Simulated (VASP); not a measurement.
**MgSe: single point with LDA**

MgSe:

```xyz
2
Lattice="0.0183 2.9468 2.9284 2.9468 0.0183 2.9284 2.9651 2.9651 0.0000" Properties=species:S:1:pos:R:3 pbc="T T T"
Mg    0.0000    0.0000    0.0072
Se    1.4825    1.4825    1.4570
```

This cell differs from its parent crystal: strained cell.

* Program: VASP 6.6.1
* Task: single point
* Functional: LDA
* Potentials or basis: VASP PAW LDA potentials, release 64 (Mg, Se)
* Cutoff: 600 eV
* k mesh: 6 × 6 × 6
* Occupations: gaussian, width 0.02 eV
* Spin: no spin polarisation
* Dipole correction: no
* Further INCAR settings: ALGO = Normal; EDIFF = 1e-06; NBANDS = 11

The pressure is -0.4 GPa and the band gap on the k mesh is 2.51 eV.

Stress tensor (GPa, compression positive):
```
-0.43 -0.29  0.00
-0.29 -0.43  0.00
 0.00  0.00 -0.32
```

Levels at points of the mesh, in eV from the valence-band top:
| k point | band 2 | band 3 | band 4 | band 5 | band 6 | band 7 |
| --- | --- | --- | --- | --- | --- | --- |
| (0.00, 0.00, 0.00) | -0.08 | -0.02 | 0.00 | 2.51 | 6.96 | 7.04 |
| (0.50, 0.00, 0.00) | -3.40 | -0.47 | -0.41 | 4.07 | 6.73 | 6.84 |
| (0.50, 0.50, 0.00) | -3.10 | -1.28 | -1.17 | 3.18 | 4.71 | 10.79 |
| (0.00, 0.00, 0.50) | -3.43 | -0.40 | -0.40 | 4.12 | 6.85 | 6.85 |
| (0.50, 0.00, 0.50) | -3.13 | -1.20 | -1.19 | 3.20 | 4.75 | 10.71 |

Wall time 19 s on 1 thread of AMD EPYC 9R45 96-Core Processor (Zen 5), on a shared host, peak memory 0.16 GiB.

Caveat: the cell differs from its parent crystal (strained cell).
